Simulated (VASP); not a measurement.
Here is a VASP 6.6.1 calculation.

Contents of INCAR:

```
SYSTEM = Te
PREC = Accurate ; ENCUT = 400
EDIFF = 1E-6 ; ISMEAR = 0
SIGMA = 0.005 ; LREAL = .FALSE.
LASPH = .TRUE. ; NELM = 200
ALGO = Normal ; ISIF = 2
LWAVE = .FALSE. ; LCHARG = .FALSE.
ISPIN = 2 ; MAGMOM = 2
LORBIT = 11 ; GGA = PE
IVDW = 12 ; NBANDS = 13
ISYM = 0 ; GGA_COMPAT = .FALSE.
NELMDL = -8
```

KPOINTS

```
regular mesh
0
G
  1 1 1
  0 0 0
```

File POSCAR:

```
Te
1.0
   15.0000000000      0.0000000000      0.0000000000
    0.0000000000     15.5000000000      0.0000000000
    0.0000000000      0.0000000000     16.0000000000
Te
1
Direct
    0.5000000000      0.5000000000      0.5000000000
```

Potentials or basis: VASP PAW PBE potentials, release 64 (Te).

Command:

```sh
$ cat potpaw_PBE.64/Te/POTCAR > POTCAR
$ mpirun -np 1 vasp_gam > vasp.out
```

**Question.** Predict the dispersion energy per atom.

**Answer.** 0.000 eV.

**Question.** Predict the site moments.

**Answer.** Te +0.95 μB.

The PBE+D3(BJ) single point behind this took 10 min of wall time on one MPI rank of Intel Xeon (Emerald Rapids). The host was shared with other jobs.
